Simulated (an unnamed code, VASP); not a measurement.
## GaAs: VASP beside the unnamed code

```
Ga As
1.0
     0.00000    2.87371    2.87371
     2.87371    0.00000    2.87371
     2.87371    2.87371    0.00000
Ga As
1 1
Direct
  0.00000 0.00000 0.00000
  0.25000 0.25000 0.25000
```

Alike in both runs: task single point; functional PBE; k mesh 10 × 10 × 10; occupations gaussian, width 0.01 eV; no spin polarisation.

|  | VASP | unnamed code |
| --- | --- | --- |
| version | VASP 6.6.1 | unnamed code |
| potentials or method | VASP PAW PBE potentials, release 64 (Ga_d, As) | scalar-relativistic, plane waves |
| plane-wave cutoff (eV) | 500 | 1143 |
| valence electrons in the cell | 18 | 28 |

|  | VASP | unnamed code | unnamed code less VASP |
| --- | --- | --- | --- |
| gap on the k mesh at the Fermi level (eV) | 0.16 | 0.15 | -0.005 |
| least direct gap on the mesh (eV) | 0.16 | 0.15 | -0.005 |
| pressure (GPa) | 0.1 | 0.0 | -0.08 |

The functional is the same, so the differences come from potentials, cutoffs and numerics. VASP's potentials hold 18 valence electrons a cell and the unnamed code's 28, so a difference there can come from the potentials and not from the codes.

Run times:

|  | VASP | unnamed code |
| --- | --- | --- |
| wall time | not given | 4.1 s |
| run on | 1 core | 4 threads |
| processor | Intel Xeon 8259CL | AMD EPYC 7R43 (Zen 3) |
| launch command | `mpirun -np 1 vasp_std > vasp.out` | `dft run input.yaml --threads 4 --pin off --max-ram 10240MiB --backend cpu --events-out ev --progress --plain --runs-dir out` |

Each time is that of a single run on a shared host, so it is rough. A time includes anything else that the run computed. The unnamed code was a development build.
